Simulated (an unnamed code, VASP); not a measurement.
## NaF: VASP beside the unnamed code

File INCAR:

```
PREC = Accurate ; ENCUT = 600
EDIFF = 1E-6 ; ISMEAR = -1
SIGMA = 0.05 ; LREAL = False
LASPH = True ; NELM = 120
ALGO = Normal ; ISIF = 2
LWAVE = False ; LCHARG = True
GGA = PS ; LELF = True
LVHAR = True ; NBANDS = 14
GGA_COMPAT = False
```

Contents of KPOINTS:

```
Automatic mesh
0
Gamma
  8 8 8
```

Contents of POSCAR:

```
NaF
1.0
    0.0232000000      2.3200000000      2.3200000000
    2.3200000000      0.0232000000      2.3200000000
    2.3432000000      2.3432000000      0.0000000000
Na F
1 1
Direct
    0.0000000000      0.0000000000      0.0000000000
    0.5000000000      0.5000000000      0.5000000000
```

Contents of input.yaml:

```yaml
crystal:
  lattice:
    - [0.0232, 2.32, 2.32]
    - [2.32, 0.0232, 2.32]
    - [2.3432, 2.3432, 0.0]
  atoms:
    - { symbol: Na, position: [0.0, 0.0, 0.0] }
    - { symbol: F, position: [0.5, 0.5, 0.5] }
hamiltonian:
  xc: pbesol
  pseudopotentials: { kind: paw }
kpoints:
  mp_grid: { grid: [8, 8, 8] }
scf:
  occupations: { method: fermi_dirac, width: 0.05 }
output:
  forces: true
  stress: true
  eigenvalues: true
```

Alike in both runs: task single point; functional PBEsol; k mesh 8 × 8 × 8; occupations fermi-dirac, width 0.05 eV; no spin polarisation.

|  | VASP | unnamed code |
| --- | --- | --- |
| version | VASP 6.6.1 | unnamed code |
| potentials or method | VASP PAW PBE potentials, release 64 (Na_pv, F) | unnamed-code PAW |
| plane-wave cutoff (eV) | 600 | 420 |
| valence electrons in the cell | 14 | 16 |

```tsv
	VASP	unnamed code	unnamed code less VASP
gap on the k mesh at the Fermi level (eV)	6.11	6.13	+0.020
least direct gap on the mesh (eV)	6.11	6.13	+0.020
pressure (GPa)	-0.5	-0.3	+0.17
traceless stress, the component that is largest in VASP (GPa)	-0.54	-0.54	-0.004
```

VASP's potentials were made for PBE, not for PBEsol. The functional is the same, so the differences come from potentials, cutoffs and numerics. VASP's potentials hold 14 valence electrons a cell and the unnamed code's 16, so a difference there can come from the potentials and not from the codes.

How long it took:

|  | VASP | unnamed code |
| --- | --- | --- |
| wall time | not given | 1.1 s |
| run on | 1 core | 1 thread |
| processor | Intel Xeon 8259CL | Intel Xeon at 2.3 GHz |
| launch command | `mpirun -np 1 vasp_std > vasp.out` | `dft run input.yaml --threads 1 --pin off --max-ram 3584MiB --backend cpu --events-out ev --progress --plain --runs-dir out` |

Each time is that of a single run on a shared host, so it is rough. A run may also have computed things that aren't shown. The unnamed code was a development build. These times show the scale of the cost.
